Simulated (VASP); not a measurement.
# MoS2 in VASP: single point with LDA

Aim: the single point of MoS2 with LDA.

Program: VASP 6.6.1. These are calculated values, not measurements. Logs are shortened: lines on timing, memory, paths and dates and some standing lists are left out, and cuts for length are marked.

## (1) The cell of the first run

The cell holds a slab with vacuum, 6 atoms: a = 3.185 Å, b = 3.185 Å, c = 21.671 Å, α = 90.00°, β = 90.00°, γ = 120.00°.

## (2) Single point, LDA

INCAR

```
SYSTEM = MoS2
ALGO = Normal
EDIFF = 1E-6
ENCUT = 500
GGA = CA
GGA_COMPAT = .FALSE.
ISIF = 2
ISMEAR = -1
LASPH = .TRUE.
LCHARG = .FALSE.
LREAL = .FALSE.
LWAVE = .FALSE.
NBANDS = 35
NELM = 120
PREC = Accurate
SIGMA = 0.1
```

KPOINTS

```
k-points
0
G
  8 8 1
  0 0 0
```

POSCAR

```
MoS2
1.0
    3.1845414600      0.0000000000      0.0000000000
   -1.5922707300      2.7578938000      0.0000000000
    0.0000000000      0.0000000000     21.6705347200
Mo S
2 4
Direct
    0.6666666667      0.3333333333      0.1488397700
    0.3333333333      0.6666666667      0.8511602300
    0.3333333333      0.6666666667      0.2203746100
    0.6666666667      0.3333333333      0.9227490000
    0.3333333333      0.6666666667      0.0772510000
    0.6666666667      0.3333333333      0.7796253900
```

Potentials or basis: VASP PAW LDA potentials, release 64 (Mo_sv, S).

The run is started by

```console
$ cat potpaw_LDA.64/Mo_sv/POTCAR potpaw_LDA.64/S/POTCAR > POTCAR
$ mpirun -np 1 vasp_std > vasp.out
```

OUTCAR:

```text
SYSTEM = MoS2
   EDIFF = 1E-6
   ENCUT = 500
   GGA = CA
   ISIF = 2
   ISMEAR = -1
   LASPH = .TRUE.
   LREAL = .FALSE.
   NELM = 120
   PREC = Accurate

 ion  position               nearest neighbor table
   1  0.667  0.333  0.149-   3 2.40   3 2.40   3 2.40   5 2.41   5 2.41   5 2.41
   2  0.333  0.667  0.851-   6 2.40   6 2.40   6 2.40   4 2.41   4 2.41   4 2.41
   3  0.333  0.667  0.220-   1 2.40   1 2.40   1 2.40
   4  0.667  0.333  0.923-   2 2.41   2 2.41   2 2.41
   5  0.333  0.667  0.077-   1 2.41   1 2.41   1 2.41
   6  0.667  0.333  0.780-   2 2.40   2 2.40   2 2.40

  LATTYP: Found a hexagonal cell.
 ALAT       =     3.1845414600
 C/A-ratio  =     6.8049152420

  Lattice vectors:

 A1 = (   3.1845414600,   0.0000000000,   0.0000000000)
 A2 = (  -1.5922707300,   2.7578938000,   0.0000000000)
 A3 = (   0.0000000000,   0.0000000000,  21.6705347200)

Analysis of symmetry for initial positions (statically):
=====================================================================
 Subroutine PRICEL returns:
 Original cell was already a primitive cell.

 Routine SETGRP: Setting up the symmetry group for a
 hexagonal supercell.

 Subroutine GETGRP returns: Found 12 space group operations
 (whereof 12 operations were pure point group operations)
 out of a pool of 24 trial point group operations.

The static configuration has the point symmetry D_3d.

Analysis of symmetry for dynamics (positions and initial velocities):
=====================================================================
 Subroutine PRICEL returns:
 Original cell was already a primitive cell.

 Routine SETGRP: Setting up the symmetry group for a
 hexagonal supercell.

 Subroutine GETGRP returns: Found 12 space group operations
 (whereof 12 operations were pure point group operations)
 out of a pool of 24 trial point group operations.

The dynamic configuration has the point symmetry D_3d.

 Subroutine INISYM returns: Found 12 space group operations
 (whereof 12 operations are pure point group operations),
 and found     1 'primitive' translations

----------------------------------------------------------------------------------------

                                     Primitive cell

  volume of cell :     190.3242

  direct lattice vectors                    reciprocal lattice vectors
     3.184541460  0.000000000  0.000000000     0.314016951  0.181297772  0.000000000
    -1.592270730  2.757893800  0.000000000     0.000000000  0.362595543  0.000000000
     0.000000000  0.000000000 21.670534720     0.000000000  0.000000000  0.046145608

  length of vectors
     3.184541460  3.184541457 21.670534720     0.362595543  0.362595543  0.046145608

  position of ions in fractional coordinates (direct lattice)
     0.666666667  0.333333333  0.148839770
     0.333333333  0.666666667  0.851160230
     0.333333333  0.666666667  0.220374610
     0.666666667  0.333333333  0.922749000
     0.333333333  0.666666667  0.077251000
     0.666666667  0.333333333  0.779625390

  ion indices of the primitive-cell ions
   primitive index   ion index
                 1           1
                 2           2
                 3           3
                 4           4
                 5           5
                 6           6

----------------------------------------------------------------------------------------

 KPOINTS: k-points

Automatic generation of k-mesh.
 Grid dimensions read from file:
 generate k-points for:    8    8    1

 Generating k-lattice:

  Cartesian coordinates                     Fractional coordinates (reciprocal lattice)
     0.039252119  0.022662221  0.000000000     0.125000000  0.000000000  0.000000000
     0.000000000  0.045324443  0.000000000     0.000000000  0.125000000  0.000000000
     0.000000000  0.000000000  0.046145608     0.000000000  0.000000000  1.000000000

  Length of vectors
     0.045324443  0.045324443  0.046145608

  Shift w.r.t. Gamma in fractional coordinates (k-lattice)
     0.000000000  0.000000000  0.000000000

 Subroutine IBZKPT returns following result:
 ===========================================

 Found     10 irreducible k-points:

 Following reciprocal coordinates:
            Coordinates               Weight
  0.000000  0.000000  0.000000      1.000000
  0.125000  0.000000  0.000000      6.000000
  0.250000  0.000000  0.000000      6.000000
  0.375000  0.000000  0.000000      6.000000
  0.500000  0.000000  0.000000      3.000000
  0.125000  0.125000  0.000000      6.000000
  0.250000  0.125000  0.000000     12.000000
  0.375000  0.125000  0.000000     12.000000
  0.250000  0.250000  0.000000      6.000000
  0.375000  0.250000  0.000000      6.000000
   k-points           NKPTS =     10   k-points in BZ     NKDIM =     10   number of bands    NBANDS=     35
   number of dos      NEDOS =    301   number of ions     NIONS =      6
   total plane-waves  NPLWV =  92160
   dimension x,y,z NGX =    24 NGY =   24 NGZ =  160
   dimension x,y,z NGXF=    48 NGYF=   48 NGZF=  320
   ions per type =               2   4
   NGX,Y,Z   is equivalent  to a cutoff of  12.53, 12.53, 12.27 a.u.
   NGXF,Y,Z  is equivalent  to a cutoff of  25.06, 25.06, 24.55 a.u.
 SYSTEM =  MoS2
   PREC   = accura    normal or accurate (medium, high low for compatibility)
   ISTART =      0    job   : 0-new  1-cont  2-samecut
   ICHARG =      2    charge: 1-file 2-atom 10-const
   ISPIN  =      1    spin polarized calculation?
   LNONCOLLINEAR =      F non collinear calculations
   LSORBIT =      F    spin-orbit coupling
   LASPH  =      T    aspherical Exc in radial PAW
   ENCUT  =  500.0 eV  36.75 Ry    6.06 a.u.   5.81  5.81 39.51*2*pi/ulx,y,z
   NELM   =    120;   NELMIN=  2; NELMDL= -5     # of ELM steps
   EDIFF  = 0.1E-05   stopping-criterion for ELM
   LREAL  =      F    real-space projection
   EDIFFG = 0.1E-04   stopping-criterion for IOM
   NSW    =      0    number of steps for IOM
   IBRION =     -1    ionic relax: 0-MD 1-quasi-New 2-CG
   NFREE  =      0    steps in history (QN), initial steepest desc. (CG)
   ISIF   =      2    stress and relaxation
   ISYM   =      2    0-nonsym 1-usesym 2-fastsym
   POTIM  = 0.5000    time-step for ionic-motion
   TEBEG  =    0.0;   TEEND  =   0.0 temperature during run
   PSTRESS=    0.0 pullay stress
   NELECT =      52.0000    total number of electrons
   NUPDOWN=      -1.0000    fix difference up-down
   EMIN   =  10.00;   EMAX   =-10.00  energy-range for DOS
   EFERMI =   0.00;   METHOD = LEGACY
   ISMEAR =    -1;   SIGMA  =   0.10  broadening in eV -4-tet -1-fermi 0-gaus
   EFERMI_NEDOS =   21; number of points for ismear=-14 and -15
   IALGO  =     38    algorithm
   IMIX   =      4    mixing-type and parameters
     AMIX     =   0.40;   BMIX     =  1.00
     AMIX_MAG =   1.60;   BMIX_MAG =  1.00
  volume/ion in A,a.u.               =      31.72       214.06
  Fermi-wavevector in a.u.,A,eV,Ry     =   1.062294  2.007444 15.353737  1.128468
  Thomas-Fermi vector in A             =   2.197739
   LORBIT       =      0    0 simple, 1 ext, 2 COOP (PROOUT), +10 PAW based schemes
   GGA     = CA    functional components
   LHFCALC =     F    Hartree Fock is set to
   AEXX    =    0.0000 exact exchange contribution
   IVDW    =     0    specifies the selected vdW correction
   LEPSILON=     F    determine dielectric tensor
   LRPA    =     F    only Hartree local field effects (RPA)
 non-spin polarized calculation
  energy-cutoff  :      500.00
  volume of cell :      190.32
 maximum number of plane-waves:      4850
 NGX is ok and might be reduce to    24

 number of electron      52.0000004 magnetization

 Free energy of the ion-electron system (eV)
  ---------------------------------------------------
  ext. energy  EPLUGINS =         0.00000000
  ---------------------------------------------------
  free energy    TOTEN  =       -48.73471670 eV

  energy without entropy =      -48.73445871  energy(sigma->0) =      -48.73458770

 E-fermi :   2.0205     XC(G=0):  -6.7926

 val. band max:        1.4450980939   @ k =   0.0000   0.0000   0.0000
 cond. band min:       2.8651457561   @ k =   0.3750   0.2500   0.0000
 fundamental gap:      1.4200476621
 Fermi energy:         2.0205203000

 k-point     1 :       0.0000    0.0000    0.0000
  band No.  band energies     occupation
      1     -59.4352      2.00000
      2     -59.4352      2.00000
      3     -33.7795      2.00000
      4     -33.7795      2.00000
      5     -33.5629      2.00000
      6     -33.5629      2.00000
[... 27 lines left out ...]
     34       4.1388      0.00000
     35       6.6174      0.00000

 k-point     2 :       0.1250    0.0000    0.0000
  band No.  band energies     occupation
      1     -59.4296      2.00000
      2     -59.4296      2.00000
      3     -33.7684      2.00000
      4     -33.7684      2.00000
      5     -33.6199      2.00000
      6     -33.6199      2.00000
[... 27 lines left out ...]
     34       4.2184      0.00000
     35       6.9889      0.00000

 k-point     3 :       0.2500    0.0000    0.0000
  band No.  band energies     occupation
      1     -59.4160      2.00000
      2     -59.4160      2.00000
      3     -33.7553      2.00000
      4     -33.7553      2.00000
      5     -33.7414      2.00000
      6     -33.7414      2.00000
[... 27 lines left out ...]
     34       4.9026      0.00000
     35       7.8019      0.00000

 k-point     4 :       0.3750    0.0000    0.0000
  band No.  band energies     occupation
      1     -59.4023      2.00000
      2     -59.4023      2.00000
      3     -33.8879      2.00000
      4     -33.8879      2.00000
      5     -33.7143      2.00000
      6     -33.7143      2.00000
[... 27 lines left out ...]
     34       5.3506      0.00000
     35       7.9550      0.00000

 k-point     5 :       0.5000    0.0000    0.0000
  band No.  band energies     occupation
      1     -59.3966      2.00000
      2     -59.3966      2.00000
      3     -33.9420      2.00000
      4     -33.9420      2.00000
      5     -33.7031      2.00000
      6     -33.7031      2.00000
[... 27 lines left out ...]
     34       5.4846      0.00000
     35       7.0392      0.00000

 k-point     6 :       0.1250    0.1250    0.0000
  band No.  band energies     occupation
      1     -59.4200      2.00000
      2     -59.4200      2.00000
      3     -33.7494      2.00000
      4     -33.7493      2.00000
      5     -33.7097      2.00000
      6     -33.7097      2.00000
[... 27 lines left out ...]
     34       4.8947      0.00000
     35       7.5748      0.00000

 k-point     7 :       0.2500    0.1250    0.0000
  band No.  band energies     occupation
      1     -59.4063      2.00000
      2     -59.4063      2.00000
      3     -33.8298      2.00000
      4     -33.8298      2.00000
      5     -33.7223      2.00000
      6     -33.7223      2.00000
[... 27 lines left out ...]
     34       5.4830      0.00000
     35       8.5203      0.00000

 k-point     8 :       0.3750    0.1250    0.0000
  band No.  band energies     occupation
      1     -59.3966      2.00000
      2     -59.3966      2.00000
      3     -33.9128      2.00000
      4     -33.9128      2.00000
      5     -33.7031      2.00000
      6     -33.7031      2.00000
[... 27 lines left out ...]
     34       5.4998      0.00000
     35       7.6116      0.00000

 k-point     9 :       0.2500    0.2500    0.0000
  band No.  band energies     occupation
      1     -59.3966      2.00000
      2     -59.3966      2.00000
      3     -33.8725      2.00000
      4     -33.8725      2.00000
      5     -33.7229      2.00000
      6     -33.7229      2.00000
[... 27 lines left out ...]
     34       5.8120      0.00000
     35       8.5647      0.00000

 k-point    10 :       0.3750    0.2500    0.0000
  band No.  band energies     occupation
      1     -59.3926      2.00000
      2     -59.3926      2.00000
      3     -33.8771      2.00000
      4     -33.8771      2.00000
      5     -33.7665      2.00000
      6     -33.7665      2.00000
[... 27 lines left out ...]
     34       5.8850      0.00000
     35       7.8126      0.00000

------------------------ aborting loop because EDIFF is reached ----------------------------------------

  FORCE on cell =-STRESS in cart. coord.  units (eV):
  Direction    XX          YY          ZZ          XY          YZ          ZX
  --------------------------------------------------------------------------------------
  -------------------------------------------------------------------------------------
  Total       -4.4570975     -4.4570975     -2.6227589      0.0000000      0.0000000     -0.0000000
  in kB      -37.5205020    -37.5205019    -22.0787699      0.0000000      0.0000000     -0.0000000
  external PRESSURE =     -32.3732579 kB  Pullay stress =       0.0000000 kB

 VOLUME and BASIS-vectors are now :
 -----------------------------------------------------------------------------
  energy-cutoff  :      500.00
  volume of cell :      190.32
      direct lattice vectors                 reciprocal lattice vectors
     3.184541460  0.000000000  0.000000000     0.314016951  0.181297772  0.000000000
    -1.592270730  2.757893800  0.000000000     0.000000000  0.362595543  0.000000000
     0.000000000  0.000000000 21.670534720     0.000000000  0.000000000  0.046145608

 POSITION                                       TOTAL-FORCE (eV/Angst)
 -----------------------------------------------------------------------------------
      1.59227      0.91930      3.22544        -0.000000      0.000000     -0.008529
     -0.00000      1.83860     18.44510        -0.000000     -0.000000      0.008529
     -0.00000      1.83860      4.77564         0.000000      0.000000     -0.362404
      1.59227      0.91930     19.99646        -0.000000     -0.000000     -0.281807
     -0.00000      1.83860      1.67407         0.000000     -0.000000      0.281807
      1.59227      0.91930     16.89490        -0.000000     -0.000000      0.362404
 -----------------------------------------------------------------------------------
    total drift:                                0.000000     -0.000000      0.000000

  FREE ENERGIE OF THE ION-ELECTRON SYSTEM (eV)
  ---------------------------------------------------
  free  energy   TOTEN  =       -48.7347166957 eV

  energy  without entropy=      -48.7344587056  energy(sigma->0) =      -48.73458770
```

Run time: 2 min. Hardware: 1 thread of Intel Xeon 8259CL, shared host; peak memory 0.25 GiB.

Results:

```yaml
Free_energy: -48.7347 eV
Largest_force: 0.362 eV/Å
Band_gap_on_the_k_mesh: 1.42 eV (least direct gap 1.95 eV)
```

Forces in eV/Å, atoms in the order of the input:
```
Mo   0.000  0.000 -0.009
Mo   0.000  0.000  0.009
S    0.000  0.000 -0.362
S    0.000  0.000 -0.282
S    0.000  0.000  0.282
S    0.000  0.000  0.362
```

Caveat: there is no dipole correction, which matters where the two faces differ.
